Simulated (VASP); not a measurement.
# Li3SeF in VASP: further runs, part 2 of 3

VASP 6.6.1. The steps go on from the part before.

## 4. Single point, PBE

The input, INCAR:

```
SYSTEM = Li3SeF
PREC = Accurate
ENCUT = 520
EDIFF = 1E-7
ISMEAR = 0
SIGMA = 0.1
LREAL = .FALSE.
LASPH = .TRUE.
NELM = 100
ALGO = Normal
ISIF = 2
LWAVE = .FALSE.
LCHARG = .FALSE.
GGA = PE
NBANDS = 33
```

The input, KPOINTS:

```
regular mesh
0
G
  4 4 2
  0 0 0
```

The input, POSCAR:

```
Li3SeF
1.0
    0.0000000000      3.9965616007      0.0000000000
    0.0000000000      0.0000000000      3.9965616007
    7.9931232015      0.0000000000      0.0000000000
Li Se F
6 2 2
Direct
    1.0000000000      1.0000000000      0.2500000000
    1.0000000000      1.0000000000      0.7500000000
    0.5000000000      0.0000000000      0.5000000000
    0.5000000000      1.0000000000      1.0000000000
    1.0000000000      0.5000000000      0.5000000000
    1.0000000000      0.5000000000      0.0000000000
    0.5000000000      0.5000000000      0.2500000000
    0.5000000000      0.5000000000      0.7500000000
    0.0000000000      0.0000000000      0.5000000000
    0.0000000000      0.0000000000      1.0000000000
```

Potentials or basis: VASP PAW PBE potentials, release 64 (Li_sv, Se, F).

On the command line:

```bash
> cat potpaw_PBE.64/Li_sv/POTCAR potpaw_PBE.64/Se/POTCAR potpaw_PBE.64/F/POTCAR > POTCAR
> mpirun -np 1 vasp_std > vasp.out
```

OUTCAR:

```text
SYSTEM = Li3SeF
   PREC = Accurate
   ENCUT = 520
   EDIFF = 1E-7
   ISMEAR = 0
   LREAL = .FALSE.
   LASPH = .TRUE.
   NELM = 100
   ISIF = 2
   GGA = PE

 ion  position               nearest neighbor table
   1  0.000  0.000  0.250-   9 2.00  10 2.00
   2  0.000  0.000  0.750-   9 2.00  10 2.00
   3  0.500  0.000  0.500-   9 2.00   9 2.00
   4  0.500  0.000  0.000-  10 2.00  10 2.00
   5  0.000  0.500  0.500-   9 2.00   9 2.00
   6  0.000  0.500  0.000-  10 2.00  10 2.00
   7  0.500  0.500  0.250-
   8  0.500  0.500  0.750-
   9  0.000  0.000  0.500-   3 2.00   5 2.00   5 2.00   3 2.00   1 2.00   2 2.00
  10  0.000  0.000  0.000-   4 2.00   6 2.00   6 2.00   4 2.00   1 2.00   2 2.00

  LATTYP: Found a simple tetragonal cell.
 ALAT       =     3.9965616007
 C/A-ratio  =     2.0000000000

  Lattice vectors:

 A1 = (   0.0000000000,   3.9965616007,   0.0000000000)
 A2 = (   0.0000000000,   0.0000000000,   3.9965616007)
 A3 = (   7.9931232015,   0.0000000000,   0.0000000000)

Analysis of symmetry for initial positions (statically):
=====================================================================
 Subroutine PRICEL returns following result:

  LATTYP: Found a simple cubic cell.
 ALAT       =     3.9965616007

  Lattice vectors:

 A1 = (   0.0000000000,   3.9965616007,   0.0000000000)
 A2 = (   0.0000000000,   0.0000000000,   3.9965616007)
 A3 = (   3.9965616007,   0.0000000000,   0.0000000000)

   2 primitive cells build up your supercell.

 Routine SETGRP: Setting up the symmetry group for a
 simple tetragonal supercell.

 Subroutine GETGRP returns: Found 16 space group operations
 (whereof 16 operations were pure point group operations)
 out of a pool of 16 trial point group operations.

The static configuration has the point symmetry D_4h.

Analysis of symmetry for dynamics (positions and initial velocities):
=====================================================================
 Subroutine PRICEL returns following result:

  LATTYP: Found a simple cubic cell.
 ALAT       =     3.9965616007

  Lattice vectors:

 A1 = (   0.0000000000,   3.9965616007,   0.0000000000)
 A2 = (   0.0000000000,   0.0000000000,   3.9965616007)
 A3 = (   3.9965616007,   0.0000000000,   0.0000000000)

   2 primitive cells build up your supercell.

 Routine SETGRP: Setting up the symmetry group for a
 simple tetragonal supercell.

 Subroutine GETGRP returns: Found 16 space group operations
 (whereof 16 operations were pure point group operations)
 out of a pool of 16 trial point group operations.

The dynamic configuration has the point symmetry D_4h.

 Subroutine INISYM returns: Found 16 space group operations
 (whereof 16 operations are pure point group operations),
 and found     2 'primitive' translations

----------------------------------------------------------------------------------------

                                     Primitive cell

  volume of cell :      63.8351

  direct lattice vectors                    reciprocal lattice vectors
[... 57 lines left out ...]
  0.250000  0.000000  0.500000      4.000000
  0.500000  0.000000  0.500000      2.000000
  0.250000  0.250000  0.500000      4.000000
  0.500000  0.250000  0.500000      4.000000
  0.500000  0.500000  0.500000      1.000000
   k-points           NKPTS =     12   k-points in BZ     NKDIM =     12   number of bands    NBANDS=     33
   number of dos      NEDOS =    301   number of ions     NIONS =     10
   total plane-waves  NPLWV =  54000
   dimension x,y,z NGX =    30 NGY =   30 NGZ =   60
   dimension x,y,z NGXF=    60 NGYF=   60 NGZF=  120
   ions per type =               6   2   2
   NGX,Y,Z   is equivalent  to a cutoff of  12.48, 12.48, 12.48 a.u.
   NGXF,Y,Z  is equivalent  to a cutoff of  24.96, 24.96, 24.96 a.u.
 SYSTEM =  Li3SeF
   PREC   = accura    normal or accurate (medium, high low for compatibility)
   ISTART =      0    job   : 0-new  1-cont  2-samecut
   ICHARG =      2    charge: 1-file 2-atom 10-const
   ISPIN  =      1    spin polarized calculation?
   LNONCOLLINEAR =      F non collinear calculations
   LSORBIT =      F    spin-orbit coupling
   LASPH  =      T    aspherical Exc in radial PAW
   ENCUT  =  520.0 eV  38.22 Ry    6.18 a.u.   7.43  7.43 14.86*2*pi/ulx,y,z
   NELM   =    100;   NELMIN=  2; NELMDL= -5     # of ELM steps
   EDIFF  = 0.1E-06   stopping-criterion for ELM
   LREAL  =      F    real-space projection
   EDIFFG = 0.1E-05   stopping-criterion for IOM
   NSW    =      0    number of steps for IOM
   IBRION =     -1    ionic relax: 0-MD 1-quasi-New 2-CG
   NFREE  =      0    steps in history (QN), initial steepest desc. (CG)
   ISIF   =      2    stress and relaxation
   ISYM   =      2    0-nonsym 1-usesym 2-fastsym
   POTIM  = 0.5000    time-step for ionic-motion
   TEBEG  =    0.0;   TEEND  =   0.0 temperature during run
   PSTRESS=    0.0 pullay stress
   NELECT =      44.0000    total number of electrons
   NUPDOWN=      -1.0000    fix difference up-down
   EMIN   =  10.00;   EMAX   =-10.00  energy-range for DOS
   EFERMI =   0.00;   METHOD = LEGACY
   ISMEAR =     0;   SIGMA  =   0.10  broadening in eV -4-tet -1-fermi 0-gaus
   EFERMI_NEDOS =   21; number of points for ismear=-14 and -15
   IALGO  =     38    algorithm
   IMIX   =      4    mixing-type and parameters
     AMIX     =   0.40;   BMIX     =  1.00
     AMIX_MAG =   1.60;   BMIX_MAG =  1.00
  volume/ion in A,a.u.               =      12.77        86.16
  Fermi-wavevector in a.u.,A,eV,Ry     =   1.147790  2.169009 17.924622  1.317423
  Thomas-Fermi vector in A             =   2.284468
   LORBIT       =      0    0 simple, 1 ext, 2 COOP (PROOUT), +10 PAW based schemes
   GGA     = PE    functional components
   LHFCALC =     F    Hartree Fock is set to
   AEXX    =    0.0000 exact exchange contribution
   IVDW    =     0    specifies the selected vdW correction
   LEPSILON=     F    determine dielectric tensor
   LRPA    =     F    only Hartree local field effects (RPA)
 non-spin polarized calculation
 Gauss-broadening in eV      SIGMA  =   0.10
  energy-cutoff  :      520.00
  volume of cell :      127.67
 maximum number of plane-waves:      3494
 NGX is ok and might be reduce to    30

 number of electron      43.9999901 magnetization

 Free energy of the ion-electron system (eV)
  ---------------------------------------------------
  ext. energy  EPLUGINS =         0.00000000
  ---------------------------------------------------
  free energy    TOTEN  =       -40.95123996 eV

  energy without entropy =      -40.95123996  energy(sigma->0) =      -40.95123996

 E-fermi :   3.2225     XC(G=0):  -9.2117

 val. band max:        2.6368730212   @ k =   0.5000   0.5000   0.0000
 cond. band min:       6.3860771083   @ k =   0.0000   0.0000   0.0000
 fundamental gap:      3.7492040872
 Fermi energy:         3.2224844044

 k-point     1 :       0.0000    0.0000    0.0000
  band No.  band energies     occupation
      1     -42.8710      2.00000
      2     -42.8536      2.00000
      3     -42.8354      2.00000
      4     -42.8196      2.00000
      5     -42.8196      2.00000
      6     -42.8192      2.00000
[... 421 lines left out ...]
     32      11.7404      0.00000
     33      12.8943      0.00000

------------------------ aborting loop because EDIFF is reached ----------------------------------------

  FORCE on cell =-STRESS in cart. coord.  units (eV):
  Direction    XX          YY          ZZ          XY          YZ          ZX
  --------------------------------------------------------------------------------------
  -------------------------------------------------------------------------------------
  Total       -0.0606530     -0.0606412     -0.0606412      0.0000000      0.0000000      0.0000000
  in kB       -0.7611550     -0.7610078     -0.7610078      0.0000000      0.0000000      0.0000000
  external PRESSURE =      -0.7610569 kB  Pullay stress =       0.0000000 kB

 VOLUME and BASIS-vectors are now :
 -----------------------------------------------------------------------------
  energy-cutoff  :      520.00
  volume of cell :      127.67
      direct lattice vectors                 reciprocal lattice vectors
     0.000000000  3.996561601  0.000000000     0.000000000  0.250215085  0.000000000
     0.000000000  0.000000000  3.996561601     0.000000000  0.000000000  0.250215085
     7.993123202  0.000000000  0.000000000     0.125107542  0.000000000  0.000000000

 POSITION                                       TOTAL-FORCE (eV/Angst)
 -----------------------------------------------------------------------------------
      1.99828      0.00000      0.00000        -0.000000      0.000000      0.000000
      5.99484      0.00000      0.00000        -0.000000      0.000000      0.000000
      3.99656      1.99828      0.00000        -0.000000      0.000000      0.000000
      0.00000      1.99828      0.00000        -0.000000      0.000000      0.000000
      3.99656      0.00000      1.99828        -0.000000      0.000000     -0.000000
      0.00000      0.00000      1.99828        -0.000000      0.000000     -0.000000
      1.99828      1.99828      1.99828        -0.000000      0.000000      0.000000
      5.99484      1.99828      1.99828        -0.000000      0.000000      0.000000
      3.99656      0.00000      0.00000         0.000000     -0.000000     -0.000000
      0.00000      0.00000      0.00000         0.000000     -0.000000     -0.000000
 -----------------------------------------------------------------------------------
    total drift:                                0.000000      0.000000     -0.000000

  FREE ENERGIE OF THE ION-ELECTRON SYSTEM (eV)
  ---------------------------------------------------
  free  energy   TOTEN  =       -40.9512399619 eV

  energy  without entropy=      -40.9512399619  energy(sigma->0) =      -40.95123996
```

Run time: 64 s. Hardware: 1 thread of Intel Xeon Platinum 8259CL at 2.50GHz (Skylake/Cascade Lake), shared host; peak memory 0.23 GiB.

Results:

* Free energy: -40.9512 eV
* Band gap on the k mesh: 3.75 eV

Levels at points of the mesh, in eV from the valence-band top:
| k point | band 20 | band 21 | band 22 | band 23 | band 24 | band 25 |
| --- | --- | --- | --- | --- | --- | --- |
| (0.00, 0.00, 0.00) | -0.66 | -0.52 | -0.52 | 3.75 | 4.90 | 5.11 |
| (0.50, 0.00, 0.00) | -0.52 | -0.52 | 0.00 | 4.05 | 4.06 | 4.90 |
| (0.50, 0.50, 0.00) | -2.19 | -2.19 | 0.00 | 4.05 | 4.06 | 6.16 |
| (0.00, 0.00, 0.50) | -0.59 | -0.59 | -0.59 | 4.41 | 4.41 | 5.33 |
| (0.50, 0.00, 0.50) | -1.54 | -0.28 | -0.28 | 4.47 | 4.47 | 5.01 |
| (0.50, 0.50, 0.50) | -2.44 | -1.66 | -1.66 | 4.65 | 4.65 | 6.23 |

Caveat: the cutoff is under 1.25 times the usual one of these potentials, so pressure, stress and relaxed cells hold a basis-set (Pulay) error.

(Continued in part 3 of 3.)
